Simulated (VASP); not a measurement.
# HC4 in VASP: further runs

Runs on HC4. Level: PBE+D3(BJ). Tasks: single point.

Everything below comes from runs of VASP 6.6.1. Logs are shortened: lines on timing, memory, paths and dates and some standing lists are left out, and cuts for length are marked.

## 1. The cell of the first run

The cell holds a slab with vacuum, 10 atoms: a = 4.931 Å, b = 4.931 Å, c = 18.000 Å, α = 90.00°, β = 90.00°, γ = 120.00°.

## 2. Single point, PBE+D3(BJ)

INCAR reads:

```
  ALGO = Normal
  DIPOL = 0.5 0.5 0.262
  EDIFF = 1E-6
  ENCUT = 520
  GGA = PE
  IDIPOL = 3
  ISIF = 2
  ISMEAR = 0
  IVDW = 12
  LASPH = T
  LCHARG = F
  LDIPOL = T
  LREAL = F
  LWAVE = F
  NBANDS = 28
  NELM = 100
  PREC = Accurate
  SIGMA = 0.1
```

KPOINTS reads:

```
k-points
0
Gamma
  6 6 1
```

POSCAR reads:

```
HC4
1.0
    4.9314011428      0.0000000001      0.0000000000
   -2.4657005715      4.2707186659      0.0000000000
    0.0000000000      0.0000000000     18.0000000000
C H
8 2
Direct
    0.1666666667      0.3333333333      0.2222222222
    0.1666666667      0.8333333333      0.2222222222
    0.6666666667      0.3333333333      0.2222222222
    0.6666666667      0.8333333333      0.2222222222
    0.3333333333      0.1666666667      0.2222222222
    0.3333333333      0.6666666667      0.2222222222
    0.8333333333      0.1666666667      0.2222222222
    0.8333333333      0.6666666667      0.2222222222
    0.1568211181      0.1568221095      0.4222222222
    0.3431788819      0.3431778905      0.4222222222
```

Potentials or basis: VASP PAW PBE potentials, release 64 (C, H).

Started as:

```console
$ cat potpaw_PBE.64/C/POTCAR potpaw_PBE.64/H/POTCAR > POTCAR
$ mpirun -np 1 vasp_std > vasp.out
```

OUTCAR:

```text
EDIFF = 1E-6
   ENCUT = 520
   GGA = PE
   ISIF = 2
   ISMEAR = 0
   IVDW = 12
   LASPH = T
   LREAL = F
   NELM = 100
   PREC = Accurate
 IVDW          = 12

 ion  position               nearest neighbor table
   1  0.167  0.333  0.222-   5 1.42   7 1.42   6 1.42
   2  0.167  0.833  0.222-   6 1.42   8 1.42   5 1.42
   3  0.667  0.333  0.222-   7 1.42   5 1.42   8 1.42
   4  0.667  0.833  0.222-   8 1.42   6 1.42   7 1.42
   5  0.333  0.167  0.222-   1 1.42   3 1.42   2 1.42
   6  0.333  0.667  0.222-   2 1.42   4 1.42   1 1.42
   7  0.833  0.167  0.222-   3 1.42   1 1.42   4 1.42
   8  0.833  0.667  0.222-   4 1.42   2 1.42   3 1.42
   9  0.157  0.157  0.422-
  10  0.343  0.343  0.422-

  LATTYP: Found a hexagonal cell.
 ALAT       =     4.9314011428
 C/A-ratio  =     3.6500782392

  Lattice vectors:

 A1 = (   4.9314011428,   0.0000000001,   0.0000000000)
 A2 = (  -2.4657005715,   4.2707186659,   0.0000000000)
 A3 = (   0.0000000000,   0.0000000000,  18.0000000000)

Analysis of symmetry for initial positions (statically):
=====================================================================
 Subroutine PRICEL returns:
 Original cell was already a primitive cell.

 Routine SETGRP: Setting up the symmetry group for a
 hexagonal supercell.

 Subroutine GETGRP returns: Found  4 space group operations
 (whereof  2 operations were pure point group operations)
 out of a pool of 24 trial point group operations.

The static configuration has the point symmetry C_1h.
 The point group associated with its full space group is C_2v.

Analysis of symmetry for dynamics (positions and initial velocities):
=====================================================================
 Subroutine PRICEL returns:
 Original cell was already a primitive cell.

 Routine SETGRP: Setting up the symmetry group for a
 hexagonal supercell.

 Subroutine GETGRP returns: Found  4 space group operations
 (whereof  2 operations were pure point group operations)
 out of a pool of 24 trial point group operations.

The dynamic configuration has the point symmetry C_1h.
 The point group associated with its full space group is C_2v.

 Subroutine INISYM returns: Found  4 space group operations
 (whereof  2 operations are pure point group operations),
 and found     1 'primitive' translations

----------------------------------------------------------------------------------------

                                     Primitive cell

  volume of cell :     379.0913

  direct lattice vectors                    reciprocal lattice vectors
     4.931401143  0.000000000  0.000000000     0.202782124  0.117076314  0.000000000
    -2.465700572  4.270718666  0.000000000    -0.000000000  0.234152628  0.000000000
     0.000000000  0.000000000 18.000000000     0.000000000  0.000000000  0.055555556

  length of vectors
     4.931401143  4.931401143 18.000000000     0.234152628  0.234152628  0.055555556

  position of ions in fractional coordinates (direct lattice)
     0.166666667  0.333333333  0.222222222
     0.166666667  0.833333333  0.222222222
     0.666666667  0.333333333  0.222222222
     0.666666667  0.833333333  0.222222222
     0.333333333  0.166666667  0.222222222
     0.333333333  0.666666667  0.222222222
     0.833333333  0.166666667  0.222222222
     0.833333333  0.666666667  0.222222222
     0.156821118  0.156822109  0.422222222
     0.343178882  0.343177891  0.422222222

  ion indices of the primitive-cell ions
   primitive index   ion index
                 1           1
                 2           2
                 3           3
                 4           4
                 5           5
                 6           6
                 7           7
                 8           8
                 9           9
                10          10

----------------------------------------------------------------------------------------

 KPOINTS: k-points

Automatic generation of k-mesh.
 Grid dimensions read from file:
 generate k-points for:    6    6    1

 Generating k-lattice:

  Cartesian coordinates                     Fractional coordinates (reciprocal lattice)
     0.033797021  0.019512719  0.000000000     0.166666667  0.000000000  0.000000000
    -0.000000000  0.039025438  0.000000000     0.000000000  0.166666667  0.000000000
     0.000000000  0.000000000  0.055555556     0.000000000  0.000000000  1.000000000

  Length of vectors
     0.039025438  0.039025438  0.055555556

  Shift w.r.t. Gamma in fractional coordinates (k-lattice)
     0.000000000  0.000000000  0.000000000

 Subroutine IBZKPT returns following result:
 ===========================================

 Found     13 irreducible k-points:

 Following reciprocal coordinates:
            Coordinates               Weight
  0.000000  0.000000  0.000000      1.000000
  0.166667  0.000000  0.000000      4.000000
 -0.166667  0.166667  0.000000      2.000000
  0.333333  0.000000  0.000000      4.000000
 -0.333333  0.333333  0.000000      2.000000
  0.500000  0.000000  0.000000      2.000000
  0.500000  0.500000  0.000000      1.000000
  0.166667  0.166667  0.000000      2.000000
 -0.166667  0.333333  0.000000      4.000000
  0.333333  0.166667  0.000000      4.000000
 -0.166667  0.500000  0.000000      4.000000
  0.500000  0.333333  0.000000      4.000000
  0.333333  0.333333  0.000000      2.000000
   k-points           NKPTS =     13   k-points in BZ     NKDIM =     13   number of bands    NBANDS=     28
   number of dos      NEDOS =    301   number of ions     NIONS =     10
   total plane-waves  NPLWV = 224000
   dimension x,y,z NGX =    40 NGY =   40 NGZ =  140
   dimension x,y,z NGXF=    80 NGYF=   80 NGZF=  280
   ions per type =               8   2
   NGX,Y,Z   is equivalent  to a cutoff of  13.48, 13.48, 12.93 a.u.
   NGXF,Y,Z  is equivalent  to a cutoff of  26.97, 26.97, 25.86 a.u.
 SYSTEM =  unknown system
   PREC   = accura    normal or accurate (medium, high low for compatibility)
   ISTART =      0    job   : 0-new  1-cont  2-samecut
   ICHARG =      2    charge: 1-file 2-atom 10-const
   ISPIN  =      1    spin polarized calculation?
   LNONCOLLINEAR =      F non collinear calculations
   LSORBIT =      F    spin-orbit coupling
   LASPH  =      T    aspherical Exc in radial PAW
   ENCUT  =  520.0 eV  38.22 Ry    6.18 a.u.   9.17  9.17 33.47*2*pi/ulx,y,z
   NELM   =    100;   NELMIN=  2; NELMDL= -5     # of ELM steps
   EDIFF  = 0.1E-05   stopping-criterion for ELM
   LREAL  =      F    real-space projection
   EDIFFG = 0.1E-04   stopping-criterion for IOM
   NSW    =      0    number of steps for IOM
   IBRION =     -1    ionic relax: 0-MD 1-quasi-New 2-CG
   NFREE  =      0    steps in history (QN), initial steepest desc. (CG)
   ISIF   =      2    stress and relaxation
   ISYM   =      2    0-nonsym 1-usesym 2-fastsym
   POTIM  = 0.5000    time-step for ionic-motion
   TEBEG  =    0.0;   TEEND  =   0.0 temperature during run
   PSTRESS=    0.0 pullay stress
   NELECT =      34.0000    total number of electrons
   NUPDOWN=      -1.0000    fix difference up-down
   EMIN   =  10.00;   EMAX   =-10.00  energy-range for DOS
   EFERMI =   0.00;   METHOD = LEGACY
   ISMEAR =     0;   SIGMA  =   0.10  broadening in eV -4-tet -1-fermi 0-gaus
   EFERMI_NEDOS =   21; number of points for ismear=-14 and -15
   IALGO  =     38    algorithm
   IMIX   =      4    mixing-type and parameters
     AMIX     =   0.40;   BMIX     =  1.00
     AMIX_MAG =   1.60;   BMIX_MAG =  1.00
  volume/ion in A,a.u.               =      37.91       255.82
  Fermi-wavevector in a.u.,A,eV,Ry     =   0.732802  1.384795  7.306308  0.536999
  Thomas-Fermi vector in A             =   1.825354
   LORBIT       =      0    0 simple, 1 ext, 2 COOP (PROOUT), +10 PAW based schemes
   GGA     = PE    functional components
   LHFCALC =     F    Hartree Fock is set to
   AEXX    =    0.0000 exact exchange contribution
   IVDW    =    12    specifies the selected vdW correction
   LEPSILON=     F    determine dielectric tensor
   LRPA    =     F    only Hartree local field effects (RPA)
 non-spin polarized calculation
 Gauss-broadening in eV      SIGMA  =   0.10
  energy-cutoff  :      520.00
  volume of cell :      379.09
 maximum number of plane-waves:     10258
 NGX is ok and might be reduce to    40

 dipolmoment           0.000000      0.000000     -0.004394 electrons x Angstroem

 number of electron      33.9999998 magnetization

 dipolmoment           0.000000      0.000000      0.001043 electrons x Angstroem

 Free energy of the ion-electron system (eV)
  ---------------------------------------------------
  ext. energy  EPLUGINS =         0.00000000
  ---------------------------------------------------
  free energy    TOTEN  =       -80.21410036 eV

  energy without entropy =      -80.20783160  energy(sigma->0) =      -80.21096598

 E-fermi :  -2.4754     XC(G=0):  -2.9188

 val. band max:       -2.4755357608   @ k =   0.3333   0.3333   0.0000
 cond. band min:      -2.4751863293   @ k =   0.3333   0.3333   0.0000
 fundamental gap:      0.0003494314
 Fermi energy:        -2.4753610451

 k-point     1 :       0.0000    0.0000    0.0000
  band No.  band energies     occupation
      1     -22.0000      2.00000
      2     -16.7575      2.00000
      3     -16.7574      2.00000
      4     -16.7573      2.00000
      5     -15.7163      2.00000
      6     -15.7162      2.00000
[... 20 lines left out ...]
     27       4.8942      0.00000
     28       4.8943      0.00000
[... 342 lines left out ...]
 k-point    13 :       0.3333    0.3333    0.0000
  band No.  band energies     occupation
      1     -20.0545      2.00000
      2     -20.0528      2.00000
      3     -20.0511      2.00000
      4     -15.0762      2.00000
      5     -15.0762      2.00000
      6     -13.0366      2.00000
[... 20 lines left out ...]
     27       4.0437      0.00000
     28       4.5032      0.00000

------------------------ aborting loop because EDIFF is reached ----------------------------------------

 vacuum level on the upper side and lower side of the slab       (xc-potential included)        -0.043        -0.012

 Edisp (eV)   -0.77147

 E8    (eV) :    -0.2327

  FORCE on cell =-STRESS in cart. coord.  units (eV):
  Direction    XX          YY          ZZ          XY          YZ          ZX
  --------------------------------------------------------------------------------------
  -------------------------------------------------------------------------------------
  Total      -0.52280    -2.10449    -0.23671    -1.36979     0.00000     0.00000
  in kB      -2.20953    -8.89435    -1.00043    -5.78922     0.00000     0.00000
  external pressure =       -4.03 kB  Pullay stress =        0.00 kB

 VOLUME and BASIS-vectors are now :
 -----------------------------------------------------------------------------
  energy-cutoff  :      520.00
  volume of cell :      379.09
      direct lattice vectors                 reciprocal lattice vectors
     4.931401143  0.000000000  0.000000000     0.202782124  0.117076314  0.000000000
    -2.465700572  4.270718666  0.000000000    -0.000000000  0.234152628  0.000000000
     0.000000000  0.000000000 18.000000000     0.000000000  0.000000000  0.055555556

 POSITION                                       TOTAL-FORCE (eV/Angst)
 -----------------------------------------------------------------------------------
      0.00000      1.42357      4.00000         0.003269     -0.001888      0.000527
     -1.23285      3.55893      4.00000         0.001327      0.006538      0.006692
      2.46570      1.42357      4.00000        -0.004998     -0.004418      0.006692
      1.23285      3.55893      4.00000        -0.002339      0.001350      0.009408
      1.23285      0.71179      4.00000        -0.003269      0.001888      0.000527
     -0.00000      2.84715      4.00000        -0.001327     -0.006538      0.006692
      3.69855      0.71179      4.00000         0.004998      0.004418      0.006692
      2.46570      2.84715      4.00000         0.002339     -0.001350      0.009408
      0.38667      0.66974      7.60000         1.720766      2.980455     -0.023319
      0.84618      1.46562      7.60000        -1.720766     -2.980455     -0.023319
 -----------------------------------------------------------------------------------
    total drift:                               -0.002015      0.003445      0.000322

  FREE ENERGIE OF THE ION-ELECTRON SYSTEM (eV)
  ---------------------------------------------------
  free  energy   TOTEN  =       -80.9855705431 eV

  energy  without entropy=      -80.9793017891  energy(sigma->0) =      -80.98243617

 vacuum level on the upper side and lower side of the slab         1.758         1.757
```

Run time: 6 min. Hardware: 1 thread of Intel Xeon 6975P-C (Granite Rapids), shared host; peak memory 0.53 GiB.

Results:

| Quantity | Value |
| --- | --- |
| Free energy | -80.9856 eV |
| Largest force | 3.442 eV/Å |
| Band gap on the k mesh | zero (filled and empty bands touch) |
| Dispersion energy per atom | -0.077 eV |

Forces in eV/Å, atoms in the order of the input:
```
C    0.003 -0.002  0.001
C    0.001  0.007  0.007
C   -0.005 -0.004  0.007
C   -0.002  0.001  0.009
C   -0.003  0.002  0.001
C   -0.001 -0.007  0.007
C    0.005  0.004  0.007
C    0.002 -0.001  0.009
H    1.721  2.980 -0.023
H   -1.721 -2.980 -0.023
```

Levels at points of the mesh, in eV from the Fermi level:
```csv
k point,band 13,band 14,band 15,band 16,band 17,band 18,band 19,band 20,band 21,band 22
"(0.00, 0.00, 0.00)",-3.05,-3.05,-2.36,-2.36,-2.36,1.67,1.68,1.68,3.43,3.97
"(0.50, 0.00, 0.00)",-5.37,-5.06,-5.05,-2.74,-2.74,2.82,2.82,3.13,5.41,5.56
"(0.50, 0.50, 0.00)",-5.39,-5.06,-5.06,-2.74,-2.74,2.82,2.82,4.29,4.83,5.40
```

## 3. Single point, PBE+D3(BJ)

INCAR reads:

```
  PREC = Accurate
  ENCUT = 520
  EDIFF = 1E-6
  ISMEAR = 0
  SIGMA = 0.1
  LREAL = False
  LASPH = True
  NELM = 100
  ALGO = Normal
  ISIF = 2
  LWAVE = False
  LCHARG = False
  LDIPOL = True
  IDIPOL = 3
  DIPOL = 0.5 0.5 0.227
  GGA = PE
  IVDW = 12
  NBANDS = 28
```

KPOINTS reads:

```
regular mesh
0
Gamma
  6 6 1
```

POSCAR, as its differences from that of step 2:

```diff
@@ -16,3 +16,3 @@
     0.8333333333      0.6666666667      0.2222222222
-    0.1568211181      0.1568221095      0.4222222222
-    0.3431788819      0.3431778905      0.4222222222
+    0.0984195556      0.0984211684      0.2472222222
+    0.4015804444      0.4015788316      0.2472222222
```

Potentials or basis: VASP PAW PBE potentials, release 64 (C, H).

Started as:

```console
$ cat potpaw_PBE.64/C/POTCAR potpaw_PBE.64/H/POTCAR > POTCAR
$ mpirun -np 1 vasp_std > vasp.out
```

Wall time 7 min (1 thread of Intel Xeon 6975P-C (Granite Rapids), shared host); peak memory 0.52 GiB.

It converged, with:

- Free energy: -70.3056 eV
- Largest force: 7.328 eV/Å
- Band gap on the k mesh: zero (bands 17 and 18 overlap by 1.18 eV)
- Dispersion energy per atom: -0.078 eV

Forces on the atoms (eV/Å):
```
C   -5.097  2.943 -4.366
C    0.371 -2.557 -0.362
C    2.400  0.957 -0.362
C    0.171 -0.099 -0.381
C    5.097 -2.943 -4.366
C   -0.371  2.557 -0.362
C   -2.400 -0.957 -0.362
C   -0.171  0.099 -0.381
H   -1.909 -3.306  5.470
H    1.909  3.306  5.470
```

Levels at points of the mesh, in eV from the Fermi level:
```
           k point  band 15  band 16  band 17  band 18  band 19  band 20
(0.00, 0.00, 0.00)    -4.23    -3.74    -1.57    -0.40    -0.10     1.28
(0.50, 0.00, 0.00)    -4.62    -4.58     0.64     0.81     1.62     3.50
(0.50, 0.50, 0.00)    -4.82    -4.37     0.78     1.22     3.10     3.43
```

The gap in the log of VASP goes by the Fermi energy; the results here count the filled bands.